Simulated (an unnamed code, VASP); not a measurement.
Al2Ru in VASP and in the unnamed code

The input POSCAR:

```
Al2Ru
1.0
    0.0000000000      3.9898374997      4.3915250777
    2.3524746913      0.0000000000      4.3915250777
    2.3524746913      3.9898374997      0.0000000000
Al Ru
4 2
Direct
    0.0790610300      0.4209389700      0.0790610300
    0.4209389700      0.0790610300      0.4209389700
    0.1709389700      0.8290610300      0.1709389700
    0.8290610300      0.1709389700      0.8290610300
    0.7500000000      0.7500000000      0.7500000000
    0.5000000000      0.5000000000      0.5000000000
```

The input INCAR.step1:

```
SYSTEM = Al2Ru
  PREC = Accurate
  ENCUT = 520
  ISMEAR = 0
  SIGMA = 0.04
  LREAL = .FALSE.
  LASPH = .TRUE.
  NELM = 80
  NBANDS = 29
  GGA = PE
  ALGO = Normal
  EDIFF = 1E-4
  LWAVE = .TRUE.
  LCHARG = .FALSE.
```

The input INCAR.step2:

```
SYSTEM = Al2Ru
  PREC = Accurate
  ENCUT = 520
  EDIFF = 1E-6
  ISMEAR = 0
  SIGMA = 0.04
  LREAL = .FALSE.
  LASPH = .TRUE.
  NELM = 80
  ALGO = Normal
  ISIF = 2
  LWAVE = .FALSE.
  LCHARG = .TRUE.
  METAGGA = R2SCAN
  LMIXTAU = .TRUE.
  LELF = .TRUE.
  LVHAR = .TRUE.
  NBANDS = 29
  ISTART = 1
```

The input KPOINTS:

```
Automatic mesh
0
G
  10 10 10
  0 0 0
```

Input for the unnamed code:

```yaml
crystal:
  lattice:
    - [0.0, 3.9898374997, 4.3915250777]
    - [2.3524746913, 0.0, 4.3915250777]
    - [2.3524746913, 3.9898374997, 0.0]
  atoms:
    - { symbol: Al, position: [0.07906103, 0.42093897, 0.07906103] }
    - { symbol: Al, position: [0.42093897, 0.07906103, 0.42093897] }
    - { symbol: Al, position: [0.17093897, 0.82906103, 0.17093897] }
    - { symbol: Al, position: [0.82906103, 0.17093897, 0.82906103] }
    - { symbol: Ru, position: [0.75, 0.75, 0.75] }
    - { symbol: Ru, position: [0.5, 0.5, 0.5] }
basis:
  ecutwfc: 500
kpoints:
  mp_grid: { grid: [10, 10, 10] }
hamiltonian:
  xc: r2scan
scf:
  occupations: { method: gaussian, width: 0.04 }
output:
  forces: true
  stress: true
  eigenvalues: true
```

Alike in both runs: task single point; functional r2SCAN; k mesh 10 × 10 × 10; occupations gaussian, width 0.04 eV; no spin polarisation.

|  | VASP | unnamed code |
| --- | --- | --- |
| version | VASP 6.6.1 | unnamed code |
| potentials or method | VASP PAW PBE potentials, release 64 (Al, Ru_pv) | scalar-relativistic, plane waves, PAW |
| plane-wave cutoff (eV) | 520 | 500 |
| valence electrons in the cell | 40 | 44 |

The unnamed code gave:

```
gap on the k mesh at the Fermi level (eV) : 0.17
least direct gap on the mesh (eV)         : 1.37
pressure (GPa)                            : 0.0
```

Q: Estimate VASP's values.

A: gap on the k mesh at the Fermi level (eV): 0.18; least direct gap on the mesh (eV): 1.37; pressure (GPa): -0.1.

VASP's potentials were made for PBE, not for r2SCAN. VASP's potentials hold 40 valence electrons a cell and the unnamed code's 44, so a difference there can come from the potentials and not from the codes.

How long it took:

- unnamed code: 50 s of wall time on 1 thread of an Arm Neoverse V2, started by `dft run input.yaml --threads 1 --pin off --max-ram 2560MiB --backend cpu --events-out ev --progress --plain --runs-dir out`.

Each time is that of a single run on a shared host, so it is rough. A time includes anything else that the run computed. The unnamed code was a development build. These times show the scale of the cost.
